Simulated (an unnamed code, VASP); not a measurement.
**MgSe in VASP and in the unnamed code**

INCAR

```
ALGO = Normal ; EDIFF = 1E-6
ENCUT = 600 ; GGA_COMPAT = F
ISIF = 2 ; ISMEAR = -1
LASPH = T ; LCHARG = F
LREAL = F ; LWAVE = F
NBANDS = 11 ; NELM = 120
PREC = Accurate ; SIGMA = 0.05
```

KPOINTS

```
k-points
0
Gamma
  8 8 8
```

File POSCAR:

```
MgSe
1.0
    0.0000000000      2.7255000000      2.7255000000
    2.7255000000      0.0000000000      2.7255000000
    2.7255000000      2.7255000000      0.0000000000
Se Mg
1 1
Direct
    0.5000000000      0.5000000000      0.5000000000
    0.0000000000      0.0000000000      0.0000000000
```

input.yaml

```yaml
crystal:
  lattice:
    - [0.0, 2.7255, 2.7255]
    - [2.7255, 0.0, 2.7255]
    - [2.7255, 2.7255, 0.0]
  atoms:
    - { symbol: Se, position: [0.5, 0.5, 0.5] }
    - { symbol: Mg, position: [0.0, 0.0, 0.0] }
kpoints:
  mp_grid: { grid: [8, 8, 8] }
  band_path:
    path:
      - [0.0, 0.0, 0.0]
      - [0.5, 0.0, 0.5]
      - [0.5, 0.25, 0.75]
      - [0.375, 0.375, 0.75]
      - [0.0, 0.0, 0.0]
      - [0.5, 0.5, 0.5]
      - [0.625, 0.25, 0.625]
      - [0.5, 0.25, 0.75]
    npoints: 6
scf:
  occupations: { method: fermi_dirac, width: 0.05 }
hamiltonian:
  xc: lda
  pseudopotentials: { kind: all_electron, lapw: { basis_error: 0.001 } }
output:
  forces: true
  stress: true
  eigenvalues: true
```

Alike in both runs: functional LDA; k mesh 8 × 8 × 8; occupations fermi-dirac, width 0.05 eV; no spin polarisation.

|  | VASP | unnamed code |
| --- | --- | --- |
| version | VASP 6.6.1 | unnamed code |
| potentials or method | VASP PAW LDA potentials, release 64 (Se, Mg), cutoff 600 eV | all-electron LAPW, scalar-relativistic |
| task | single point | band structure |

The unnamed code gave:

```
gap on the k mesh at the Fermi level (eV) : 1.66
least direct gap on the mesh (eV)         : 2.38
pressure (GPa)                            : -2.1
```

Question: What did VASP give for the same quantities?

Answer: gap on the k mesh at the Fermi level (eV): 1.65; least direct gap on the mesh (eV): 2.40; pressure (GPa): -2.4.

LDA's correlation is that of Perdew and Zunger in VASP and of Perdew and Wang (1992) in the unnamed code. The unnamed code ran all-electron here, and VASP with PAW potentials.

Run times:

- unnamed code: 6.7 s of wall time on 1 thread of an Arm Neoverse V1, started by `dft run input.yaml --threads 1 --pin off --max-ram 3072MiB --backend cpu --events-out ev --progress --plain --runs-dir out`.

Each time is that of a single run on a shared host, so it is rough. A run may also have computed things that aren't shown. The unnamed code was a development build. These times show the scale of the cost.
